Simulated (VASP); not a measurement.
## SiSbS3: single point with PBE

Crystal: SiSbS3.

```
Si Sb S
1.0
     4.99735    0.00000    0.00000
     0.00000    4.99735    0.00000
     0.00000    0.00000    4.99735
Si Sb S
1 1 3
Direct
  0.00000 0.00000 0.00000
  0.50000 0.50000 0.50000
  0.00000 0.50000 0.50000
  0.50000 0.00000 0.50000
  0.50000 0.50000 0.00000
```

The cell was generated, and may not be a known phase.

```yaml
Program: VASP 6.6.1
Task: single point
Functional: PBE
Potentials_or_basis: VASP PAW PBE potentials, release 64 (Si, Sb, S)
Cutoff: 500 eV
k_mesh: 3 × 3 × 3
Occupations: gaussian, width 0.2 eV
Spin: no spin polarisation
Dipole_correction: no
Further_INCAR_settings: ALGO = Normal; EDIFF = 1e-06; NBANDS = 22
```

```json
{"Pressure": "0.7 GPa", "Band gap on the k mesh": "zero (an odd number of electrons rules out a gap without spin polarisation)"}
```

Levels at points of the mesh, in eV from the Fermi level:
| k point | band 10 | band 11 | band 12 | band 13 | band 14 | band 15 | band 16 | band 17 | band 18 | band 19 |
| --- | --- | --- | --- | --- | --- | --- | --- | --- | --- | --- |
| (0.00, 0.00, 0.00) | -1.35 | -1.35 | -0.83 | -0.83 | -0.83 | 2.14 | 2.14 | 2.14 | 5.31 | 5.31 |

Wall time 9.6 s on 1 thread of Intel Xeon 8481C, on a shared host, peak memory 0.2 GiB.

Caveat: the k points lie up to 0.42 Å⁻¹ apart, too coarse for converged energies and pressures of a metal; spin-orbit coupling is left out, which moves the levels of the heavy elements; an odd number of electrons without spin polarisation forces a metal; a magnetic or distorted state may lie lower.
